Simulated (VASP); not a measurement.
# Ag (Pm-3n) in VASP: single point with r2SCAN

Aim: the single point of Ag with r2SCAN.

All numbers are computed with VASP 6.6.1; they aren't measurements. Logs are shortened: lines on timing, memory, paths and dates and some standing lists are left out, and cuts for length are marked.

### Step 1. The cell of the first run

It takes space group Pm-3n (No. 223, cubic). Conventional cell: a = 5.224 Å, b = 5.224 Å, c = 5.224 Å, α = 90.00°, β = 90.00°, γ = 90.00°. Within 3.8 Å of Ag (site symmetry m-3) lie 12 Ag at 2.92 Å. Within 3.4 Å of Ag (site symmetry -4m2) lie 14 Ag at 2.61 to 3.20 Å.

### Step 2. Single point, r2SCAN

The input, POSCAR:

```
Ag
1.0
    5.2241511445      0.0000000000      0.0000000000
    0.0000000000      5.2241511445      0.0000000000
    0.0000000000      0.0000000000      5.2241511445
Ag
8
Direct
    0.0000000000      1.0000000000      0.0000000000
    0.5000000000      0.5000000000      0.5000000000
    0.2500000000      0.0000000000      0.5000000000
    0.7500000000      0.0000000000      0.5000000000
    0.5000000000      0.2500000000      0.0000000000
    0.5000000000      0.7500000000      1.0000000000
    0.0000000000      0.5000000000      0.2500000000
    0.0000000000      0.5000000000      0.7500000000
```

The input, INCAR.step1:

```
PREC = Accurate
ENCUT = 550
ISMEAR = -1
SIGMA = 0.1
LREAL = F
LASPH = T
NELM = 120
NBANDS = 54
GGA = PE
ALGO = Normal
EDIFF = 1E-5
LWAVE = T
LCHARG = F
GGA_COMPAT = F
```

The input, INCAR.step2:

```
PREC = Accurate
ENCUT = 550
EDIFF = 1E-6
ISMEAR = -1
SIGMA = 0.1
LREAL = F
LASPH = T
NELM = 120
ALGO = Normal
ISIF = 2
LWAVE = F
LCHARG = F
METAGGA = R2SCAN
LMIXTAU = T
NBANDS = 54
ISTART = 1
GGA_COMPAT = F
```

The input, KPOINTS:

```
regular mesh
0
Gamma
  5 5 5
```

Potentials or basis: VASP PAW PBE potentials, release 64 (Ag).

Command:

```bash
$ cat potpaw_PBE.64/Ag/POTCAR > POTCAR
$ cp INCAR.step1 INCAR
$ mpirun -np 1 vasp_std > vasp.out
$ cp INCAR.step2 INCAR
$ mpirun -np 1 vasp_std > vasp.out
```

OUTCAR:

```text
PREC = Accurate
   ENCUT = 550
   EDIFF = 1E-6
   ISMEAR = -1
   LREAL = F
   LASPH = T
   NELM = 120
   ISIF = 2
   METAGGA = R2SCAN
   ISTART = 1

 ion  position               nearest neighbor table
   1  0.000  0.000  0.000-   3 2.92   4 2.92   5 2.92   6 2.92   7 2.92   8 2.92   3 2.92   4 2.92
                             7 2.92   8 2.92   5 2.92   6 2.92
   2  0.500  0.500  0.500-   3 2.92   4 2.92   5 2.92   6 2.92   7 2.92   8 2.92   5 2.92   6 2.92
                             3 2.92   4 2.92   7 2.92   8 2.92
   3  0.250  0.000  0.500-   4 2.61   4 2.61   1 2.92   1 2.92   2 2.92   2 2.92   8 3.20   7 3.20
                             8 3.20   7 3.20   6 3.20   5 3.20   5 3.20   6 3.20
   4  0.750  0.000  0.500-   3 2.61   3 2.61   1 2.92   1 2.92   2 2.92   2 2.92   8 3.20   7 3.20
                             8 3.20   7 3.20   6 3.20   5 3.20   5 3.20   6 3.20
   5  0.500  0.250  0.000-   6 2.61   6 2.61   1 2.92   2 2.92   2 2.92   1 2.92   8 3.20   7 3.20
                             7 3.20   8 3.20   3 3.20   4 3.20   3 3.20   4 3.20
   6  0.500  0.750  0.000-   5 2.61   5 2.61   1 2.92   2 2.92   2 2.92   1 2.92   8 3.20   7 3.20
                             7 3.20   8 3.20   3 3.20   4 3.20   3 3.20   4 3.20
   7  0.000  0.500  0.250-   8 2.61   8 2.61   1 2.92   2 2.92   1 2.92   2 2.92   3 3.20   4 3.20
                             5 3.20   3 3.20   4 3.20   6 3.20   5 3.20   6 3.20
   8  0.000  0.500  0.750-   7 2.61   7 2.61   1 2.92   2 2.92   1 2.92   2 2.92   3 3.20   4 3.20
                             5 3.20   3 3.20   4 3.20   6 3.20   5 3.20   6 3.20

  LATTYP: Found a simple cubic cell.
 ALAT       =     5.2241511445

  Lattice vectors:

 A1 = (   5.2241511445,   0.0000000000,   0.0000000000)
 A2 = (   0.0000000000,   5.2241511445,   0.0000000000)
 A3 = (   0.0000000000,   0.0000000000,   5.2241511445)

Analysis of symmetry for initial positions (statically):
=====================================================================
 Subroutine PRICEL returns:
 Original cell was already a primitive cell.

 Routine SETGRP: Setting up the symmetry group for a
 simple cubic supercell.

 Subroutine GETGRP returns: Found 48 space group operations
 (whereof 24 operations were pure point group operations)
 out of a pool of 48 trial point group operations.

The static configuration has the point symmetry T_h .
 The point group associated with its full space group is O_h .

Analysis of symmetry for dynamics (positions and initial velocities):
=====================================================================
 Subroutine PRICEL returns:
 Original cell was already a primitive cell.

 Routine SETGRP: Setting up the symmetry group for a
 simple cubic supercell.

[... 111 lines left out ...]
   TEBEG  =    0.0;   TEEND  =   0.0 temperature during run
   PSTRESS=    0.0 pullay stress
   NELECT =      88.0000    total number of electrons
   NUPDOWN=      -1.0000    fix difference up-down
   EMIN   =  10.00;   EMAX   =-10.00  energy-range for DOS
   EFERMI =   0.00;   METHOD = LEGACY
   ISMEAR =    -1;   SIGMA  =   0.10  broadening in eV -4-tet -1-fermi 0-gaus
   EFERMI_NEDOS =   21; number of points for ismear=-14 and -15
   IALGO  =     38    algorithm
   IMIX   =      4    mixing-type and parameters
     AMIX     =   0.40;   BMIX     =  1.00
     AMIX_MAG =   1.60;   BMIX_MAG =  1.00
  volume/ion in A,a.u.               =      17.82       120.27
  Fermi-wavevector in a.u.,A,eV,Ry     =   1.393863  2.634019 26.434122  1.942853
  Thomas-Fermi vector in A             =   2.517468
   LORBIT       =      0    0 simple, 1 ext, 2 COOP (PROOUT), +10 PAW based schemes
   METAGGA = R2SCAN    functional components
   LHFCALC =     F    Hartree Fock is set to
   AEXX    =    0.0000 exact exchange contribution
   IVDW    =     0    specifies the selected vdW correction
   LEPSILON=     F    determine dielectric tensor
   LRPA    =     F    only Hartree local field effects (RPA)
 non-spin polarized calculation
  energy-cutoff  :      550.00
  volume of cell :      142.58
 maximum number of plane-waves:      4192
 NGX is ok and might be reduce to    40

 number of electron      88.0000082 magnetization

 Free energy of the ion-electron system (eV)
  ---------------------------------------------------
  ext. energy  EPLUGINS =         0.00000000
  ---------------------------------------------------
  free energy    TOTEN  =      -170.15348872 eV

  energy without entropy =     -170.08863482  energy(sigma->0) =     -170.12106177

 E-fermi :   8.0395     XC(G=0): -12.6485

 val. band max:        7.8399949261   @ k =   0.0000   0.0000   0.0000
 cond. band min:       8.1054910677   @ k =   0.4000   0.2000   0.0000
 fundamental gap:      0.2654961415
 Fermi energy:         8.0394693079

 k-point     1 :       0.0000    0.0000    0.0000
  band No.  band energies     occupation
      1       0.1810      2.00000
      2       1.1256      2.00000
      3       1.1256      2.00000
      4       1.6390      2.00000
      5       1.8030      2.00000
      6       1.8030      2.00000
[... 559 lines left out ...]
     53      17.5961      0.00000
     54      17.7100      0.00000

------------------------ aborting loop because EDIFF is reached ----------------------------------------

  FORCE on cell =-STRESS in cart. coord.  units (eV):
  Direction    XX          YY          ZZ          XY          YZ          ZX
  --------------------------------------------------------------------------------------
  -------------------------------------------------------------------------------------
  Total        0.1029813      0.1029813      0.1029813      0.0000000     -0.0000000      0.0000000
  in kB        1.1572356      1.1572356      1.1572356      0.0000000     -0.0000000      0.0000000
  external PRESSURE =       1.1572356 kB  Pullay stress =       0.0000000 kB

 VOLUME and BASIS-vectors are now :
 -----------------------------------------------------------------------------
  energy-cutoff  :      550.00
  volume of cell :      142.58
      direct lattice vectors                 reciprocal lattice vectors
     5.224151145  0.000000000  0.000000000     0.191418658  0.000000000  0.000000000
     0.000000000  5.224151145  0.000000000     0.000000000  0.191418658  0.000000000
     0.000000000  0.000000000  5.224151145     0.000000000  0.000000000  0.191418658

 POSITION                                       TOTAL-FORCE (eV/Angst)
 -----------------------------------------------------------------------------------
      0.00000      0.00000      0.00000        -0.000000     -0.000000     -0.000000
      2.61208      2.61208      2.61208        -0.000000     -0.000000     -0.000000
      1.30604      0.00000      2.61208         0.000000      0.000000      0.000000
      3.91811      0.00000      2.61208        -0.000000     -0.000000     -0.000000
      2.61208      1.30604      0.00000        -0.000000     -0.000000      0.000000
      2.61208      3.91811      0.00000         0.000000     -0.000000      0.000000
      0.00000      2.61208      1.30604        -0.000000     -0.000000      0.000000
      0.00000      2.61208      3.91811         0.000000      0.000000     -0.000000
 -----------------------------------------------------------------------------------
    total drift:                               -0.000000     -0.000000      0.000000

  FREE ENERGIE OF THE ION-ELECTRON SYSTEM (eV)
  ---------------------------------------------------
  free  energy   TOTEN  =      -170.1534887188 eV

  energy  without entropy=     -170.0886348233  energy(sigma->0) =     -170.12106177
```

OUTCAR.step1:

```text
PREC = Accurate
   ENCUT = 550
   ISMEAR = -1
   LREAL = F
   LASPH = T
[... 806 lines left out ...]
      2.61208      1.30604      0.00000        -0.000000     -0.000000      0.000000
      2.61208      3.91811      0.00000         0.000000      0.000000      0.000000
      0.00000      2.61208      1.30604         0.000000     -0.000000     -0.000000
      0.00000      2.61208      3.91811         0.000000      0.000000     -0.000000
 -----------------------------------------------------------------------------------
    total drift:                               -0.000000     -0.000000      0.000000

  FREE ENERGIE OF THE ION-ELECTRON SYSTEM (eV)
  ---------------------------------------------------
  free  energy   TOTEN  =       -21.0441720256 eV

  energy  without entropy=      -20.9772199235  energy(sigma->0) =      -21.01069597
```

OSZICAR.step1:

```text
N       E                     dE             d eps       ncg     rms          rms(c)
DAV:   1     0.653325476063E+03    0.65333E+03   -0.46730E+04  1080   0.169E+03
DAV:   2    -0.399607017131E+01   -0.65732E+03   -0.62929E+03  1118   0.385E+02
DAV:   3    -0.227593322066E+02   -0.18763E+02   -0.18544E+02  1152   0.707E+01
DAV:   4    -0.228852587445E+02   -0.12593E+00   -0.12584E+00  1186   0.556E+00
DAV:   5    -0.228863042990E+02   -0.10456E-02   -0.10455E-02  1146   0.539E-01    0.139E+01
DAV:   6    -0.211167386857E+02    0.17696E+01   -0.61213E+00  1176   0.150E+01    0.920E+00
DAV:   7    -0.210629398665E+02    0.53799E-01   -0.10126E-01  1146   0.153E+00    0.510E+00
DAV:   8    -0.210440602412E+02    0.18880E-01   -0.60397E-03  1176   0.469E-01    0.182E-01
DAV:   9    -0.210440914467E+02   -0.31206E-04   -0.25437E-04  1164   0.170E-01    0.545E-02
DAV:  10    -0.210441637338E+02   -0.72287E-04   -0.65856E-05  1170   0.491E-02    0.341E-02
DAV:  11    -0.210441720256E+02   -0.82918E-05   -0.95358E-06   636   0.188E-02
   1 F= -.21044172E+02 E0= -.21010696E+02  d E =-.669521E-01
```

It took 5.4 min on 1 thread of Intel Xeon 8481C, shared host; peak memory 0.27 GiB.

Results:

```yaml
Free_energy: -170.1535 eV
Pressure: 0.1 GPa
Band_gap_on_the_k_mesh: zero (bands 44 and 45 overlap by 1.45 eV)
```

Caveat: the PAW data sets were made with another functional, which shifts forces and pressure a little.

The gap in the log of VASP goes by the Fermi energy; the results here count the filled bands.